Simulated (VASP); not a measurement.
# RuSe (F-43m) in VASP: single point with PBE

Aim: the single point of RuSe with PBE.

All numbers are computed with VASP 6.6.1; they aren't measurements. Logs are shortened: lines on timing, memory, paths and dates and some standing lists are left out, and cuts for length are marked.

## (1) The cell of the first run

The structure is cubic, space group F-43m (No. 216). Conventional cell: a = 5.590 Å, b = 5.590 Å, c = 5.590 Å, α = 90.00°, β = 90.00°, γ = 90.00°. Ru (site symmetry -43m) has 4 Se at 2.42 Å within 3.2 Å. Se (site symmetry -43m) has 4 Ru at 2.42 Å within 3.2 Å.

## (2) Single point, PBE, collinear spin, ferromagnetic start

File INCAR:

```
SYSTEM = RuSe
PREC = Accurate ; ENCUT = 500
EDIFF = 1E-6 ; ISMEAR = 0
SIGMA = 0.1 ; LREAL = .FALSE.
LASPH = .TRUE. ; NELM = 200
ALGO = Normal ; ISIF = 2
LWAVE = .FALSE. ; LCHARG = .FALSE.
ISPIN = 2 ; MAGMOM = 1 0
LORBIT = 11 ; LMAXMIX = 4
GGA = PE ; NBANDS = 21
GGA_COMPAT = .FALSE.
```

File KPOINTS:

```
Automatic mesh
0
G
  6 6 6
  0 0 0
```

File POSCAR:

```
RuSe
1.0
    0.0000000000      2.7949352058      2.7949352058
    2.7949352058      0.0000000000      2.7949352058
    2.7949352058      2.7949352058      0.0000000000
Ru Se
1 1
Direct
    0.0000000000      0.0000000000      0.0000000000
    0.7500000000      0.7500000000      0.7500000000
```

Potentials or basis: VASP PAW PBE potentials, release 64 (Ru_pv, Se).

On the command line:

```
> cat potpaw_PBE.64/Ru_pv/POTCAR potpaw_PBE.64/Se/POTCAR > POTCAR
> mpirun -np 1 vasp_std > vasp.out
```

OUTCAR:

```text
SYSTEM = RuSe
   PREC = Accurate
   ENCUT = 500
   EDIFF = 1E-6
   ISMEAR = 0
   LREAL = .FALSE.
   LASPH = .TRUE.
   NELM = 200
   ISIF = 2
   ISPIN = 2
   LORBIT = 11
   GGA = PE

 ion  position               nearest neighbor table
   1  0.000  0.000  0.000-   2 2.42   2 2.42   2 2.42   2 2.42
   2  0.750  0.750  0.750-   1 2.42   1 2.42   1 2.42   1 2.42

  LATTYP: Found a face centered cubic cell.
 ALAT       =     5.5898704116

  Lattice vectors:

 A1 = (   0.0000000000,   2.7949352058,   2.7949352058)
 A2 = (   2.7949352058,   0.0000000000,   2.7949352058)
 A3 = (   2.7949352058,   2.7949352058,   0.0000000000)

Analysis of symmetry for initial positions (statically):
=====================================================================
 Subroutine PRICEL returns:
 Original cell was already a primitive cell.

 Routine SETGRP: Setting up the symmetry group for a
 face centered cubic supercell.

 Subroutine GETGRP returns: Found 24 space group operations
 (whereof 24 operations were pure point group operations)
 out of a pool of 48 trial point group operations.

The static configuration has the point symmetry T_d .

Analysis of symmetry for dynamics (positions and initial velocities):
=====================================================================
 Subroutine PRICEL returns:
 Original cell was already a primitive cell.

 Routine SETGRP: Setting up the symmetry group for a
 face centered cubic supercell.

 Subroutine GETGRP returns: Found 24 space group operations
 (whereof 24 operations were pure point group operations)
 out of a pool of 48 trial point group operations.

The dynamic configuration has the point symmetry T_d .

Analysis of structural, dynamic, and magnetic symmetry:
=====================================================================
 Subroutine PRICEL returns:
 Original cell was already a primitive cell.

 Routine SETGRP: Setting up the symmetry group for a
 face centered cubic supercell.

 Subroutine GETGRP returns: Found 24 space group operations
 (whereof 24 operations were pure point group operations)
 out of a pool of 48 trial point group operations.

The overall configuration has the point symmetry T_d .

 Subroutine INISYM returns: Found 24 space group operations
 (whereof 24 operations are pure point group operations),
 and found     1 'primitive' translations

----------------------------------------------------------------------------------------
[... 106 lines left out ...]
  Fermi-wavevector in a.u.,A,eV,Ry     =   1.261933  2.384708 21.666949  1.592476
  Thomas-Fermi vector in A             =   2.395367
   LORBIT       =     11    0 simple, 1 ext, 2 COOP (PROOUT), +10 PAW based schemes
   GGA     = PE    functional components
   LHFCALC =     F    Hartree Fock is set to
   AEXX    =    0.0000 exact exchange contribution
   IVDW    =     0    specifies the selected vdW correction
   LEPSILON=     F    determine dielectric tensor
   LRPA    =     F    only Hartree local field effects (RPA)
 spin polarized calculation
 Gauss-broadening in eV      SIGMA  =   0.10
  energy-cutoff  :      500.00
  volume of cell :       43.67
 maximum number of plane-waves:      1125
 NGX is ok and might be reduce to    30

 number of electron      19.9999999 magnetization      -0.0002737

 number of electron      19.9999999 magnetization       0.0003957

 Free energy of the ion-electron system (eV)
  ---------------------------------------------------
  ext. energy  EPLUGINS =         0.00000000
  ---------------------------------------------------
  free energy    TOTEN  =       -12.39498824 eV

  energy without entropy =      -12.38580998  energy(sigma->0) =      -12.39039911

 E-fermi :   5.9055     XC(G=0): -10.3371

 val. band max:        5.8208434725   @ k =  -0.3333   0.3333   0.1667
 cond. band min:       5.9684978061   @ k =   0.5000   0.3333   0.1667
 fundamental gap:      0.1476543336
 Fermi energy:         5.9055364057

 spin component 1

 k-point     1 :       0.0000    0.0000    0.0000
  band No.  band energies     occupation
      1     -36.6397      1.00000
      2     -36.6397      1.00000
      3     -36.6397      1.00000
      4      -8.9332      1.00000
      5       0.7926      1.00000
      6       0.7926      1.00000
[... 373 lines left out ...]
     20      20.1577      0.00000
     21      20.8646      0.00000
 Fermi energy:         5.9055364057

 spin component 2

 k-point     1 :       0.0000    0.0000    0.0000
  band No.  band energies     occupation
      1     -36.6394      1.00000
      2     -36.6394      1.00000
      3     -36.6394      1.00000
      4      -8.9332      1.00000
      5       0.7927      1.00000
      6       0.7927      1.00000
[... 373 lines left out ...]
     20      20.1577      0.00000
     21      20.8647      0.00000

------------------------ aborting loop because EDIFF is reached ----------------------------------------

  FORCE on cell =-STRESS in cart. coord.  units (eV):
  Direction    XX          YY          ZZ          XY          YZ          ZX
  --------------------------------------------------------------------------------------
  -------------------------------------------------------------------------------------
  Total       -1.2465973     -1.2465973     -1.2465973      0.0000000      0.0000000      0.0000000
  in kB      -45.7395126    -45.7395126    -45.7395126      0.0000000      0.0000000      0.0000000
  external PRESSURE =     -45.7395126 kB  Pullay stress =       0.0000000 kB

 VOLUME and BASIS-vectors are now :
 -----------------------------------------------------------------------------
  energy-cutoff  :      500.00
  volume of cell :       43.67
      direct lattice vectors                 reciprocal lattice vectors
     0.000000000  2.794935206  2.794935206    -0.178895024  0.178895024  0.178895024
     2.794935206  0.000000000  2.794935206     0.178895024 -0.178895024  0.178895024
     2.794935206  2.794935206  0.000000000     0.178895024  0.178895024 -0.178895024

 POSITION                                       TOTAL-FORCE (eV/Angst)
 -----------------------------------------------------------------------------------
      0.00000      0.00000      0.00000        -0.000000     -0.000000     -0.000000
      4.19240      4.19240      4.19240         0.000000      0.000000      0.000000
 -----------------------------------------------------------------------------------
    total drift:                               -0.000001     -0.000001     -0.000001

  FREE ENERGIE OF THE ION-ELECTRON SYSTEM (eV)
  ---------------------------------------------------
  free  energy   TOTEN  =       -12.3949882397 eV

  energy  without entropy=      -12.3858099755  energy(sigma->0) =      -12.39039911

 total charge

# of ion       s       p       d       tot
------------------------------------------
    1        0.302   6.162   6.165  12.629
    2        1.441   2.289   0.130   3.860
--------------------------------------------------
tot          1.743   8.451   6.295  16.489

 magnetization (x)

# of ion       s       p       d       tot
------------------------------------------
    1        0.000   0.000   0.000   0.000
    2        0.000  -0.000  -0.000  -0.000
--------------------------------------------------
tot          0.000  -0.000   0.000   0.000
```

stdout:

```text
POSCAR found type information on POSCAR RuSe
 POSCAR found :  2 types and       2 ions
 scaLAPACK will be used
 LDA part: xc-table for (Slater+PW92), standard interpolation
 POSCAR, INCAR and KPOINTS ok, starting setup
 FFT: planning ... GRIDC
 FFT: planning ... GRID_SOFT
 FFT: planning ... GRID
 WAVECAR not read
 entering main loop
```

Wall time 25 s (1 thread of Intel Xeon 8481C, shared host); peak memory 0.19 GiB.

What came out:

| Property | Result |
| --- | --- |
| Free energy | -12.3950 eV |
| Pressure | -4.6 GPa |
| Band gap on the k mesh | zero (filled and empty bands overlap) |
| Net moment | 0.00 μB per cell |
| Valence electrons inside the program's atomic spheres | Ru 12.63; Se 3.86 |

Caveat: the cell stands under tension; an empty level that is flat over the whole mesh can mark a ghost state of the potentials, or a narrow d or f band.

The gap in the log of VASP goes by the Fermi energy; the results here count the filled bands.